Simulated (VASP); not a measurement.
Crystal: Mg2SO.

```
O S Mg
1.0
     3.62717    0.00000    0.00000
    -1.81359    3.14122    0.00000
     0.00000    0.00000    5.92297
O S Mg
1 1 2
Direct
  0.66667 0.33333 0.99986
  0.33333 0.66667 0.49662
  0.66667 0.33333 0.67017
  0.33333 0.66667 0.08335
```

Base run:

```yaml
Program: VASP 6.6.1
Functional: r2SCAN
Potentials_or_basis: VASP PAW PBE potentials, release 64 (O, S, Mg)
Cutoff: 660 eV
k_mesh: 6 × 6 × 4
Occupations: gaussian, width 0.01 eV
Spin: no spin polarisation
```

Its results: band gap on the k mesh 2.13 eV; pressure -0.4 GPa; largest force 0.005 eV/Å.

Problem. The run is repeated on the same cell with these changes: functional from r2SCAN to PBE; cutoff from 660 eV to 600 eV. What comes out?

Solution. Band gap on the k mesh 1.58 eV; pressure 1.6 GPa; largest force 0.132 eV/Å.

Caveats: the PAW data sets were made with another functional, which shifts forces and pressure a little (at least some runs).

Wall time of the runs with 4 atoms in the input: PBE single point, 31 s; r2SCAN single point, 2.3 min. They ran on one MPI rank of Intel Xeon 8259CL. Launch command: `mpirun -np 1 vasp_std > vasp.out`. The times give a sense of scale, and aren't a controlled comparison. The hosts were shared with other jobs.
